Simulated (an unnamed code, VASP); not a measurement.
**One calculation of Pb, two programs**

File INCAR:

```
PREC = Accurate ; ENCUT = 520
EDIFF = 1E-7 ; ISMEAR = -1
SIGMA = 0.1 ; LREAL = False
LASPH = True ; NELM = 80
ALGO = Normal ; ISIF = 2
LWAVE = False ; LCHARG = False
NBANDS = 13
```

File KPOINTS:

```
regular mesh
0
Gamma
  9 9 9
```

File POSCAR:

```
Pb
1.0
    0.0000000000      2.4375492138      2.4375492138
    2.4375492138      0.0000000000      2.4375492138
    2.4375492138      2.4375492138      0.0000000000
Pb
1
Direct
    0.0000000000      0.0000000000      0.0000000000
```

Input for the unnamed code:

```yaml
crystal:
  lattice:
    - [0.0, 2.4375492138, 2.4375492138]
    - [2.4375492138, 0.0, 2.4375492138]
    - [2.4375492138, 2.4375492138, 0.0]
  atoms:
    - { symbol: Pb, position: [0.0, 0.0, 0.0] }
hamiltonian:
  xc: lda
  pseudopotentials:
    kind: paw
    paw:
      Pb: "pseudopotentials/Pb.paw"
basis:
  ecutwfc: 420
  fft_grid_basis: typed
kpoints:
  mp_grid: { grid: [9, 9, 9], shift: [0, 0, 0] }
magnetization:
  spin_polarized: false
scf:
  occupations: { method: fermi_dirac, width: 0.1 }
  lower_state_search: "off"
output:
  stress: true
  write_density: true
  write_potential: true
  elf: true
  volumetric_format: npy
```

Alike in both runs: task single point; functional LDA; k mesh 9 × 9 × 9; occupations fermi-dirac, width 0.1 eV; no spin polarisation.

|  | VASP | unnamed code |
| --- | --- | --- |
| version | VASP 6.6.1 | unnamed code |
| potentials or method | VASP PAW LDA potentials, release 64 (Pb_d), cutoff 520 eV | plane waves (420 eV) with PAW, scalar-relativistic |
| valence electrons in the cell | 14 | 14 |

|  | VASP | unnamed code | unnamed code less VASP |
| --- | --- | --- | --- |
| pressure (GPa) | 0.1 | 0.1 | -0.08 |

LDA's correlation is that of Perdew and Zunger in VASP and of Perdew and Wang (1992) in the unnamed code.

Spin-orbit coupling is off throughout.

Run times:

- unnamed code: 1.1 s of wall time on 2 threads of an Arm Neoverse N1, started by `dft run input.yaml --threads 2 --pin off --max-ram 5120MiB --backend cpu --events-out ev --progress --plain --runs-dir out`.

Each run was timed once on a host shared with other jobs, which can slow it. A time includes anything else that the run computed. The unnamed code was a development build.
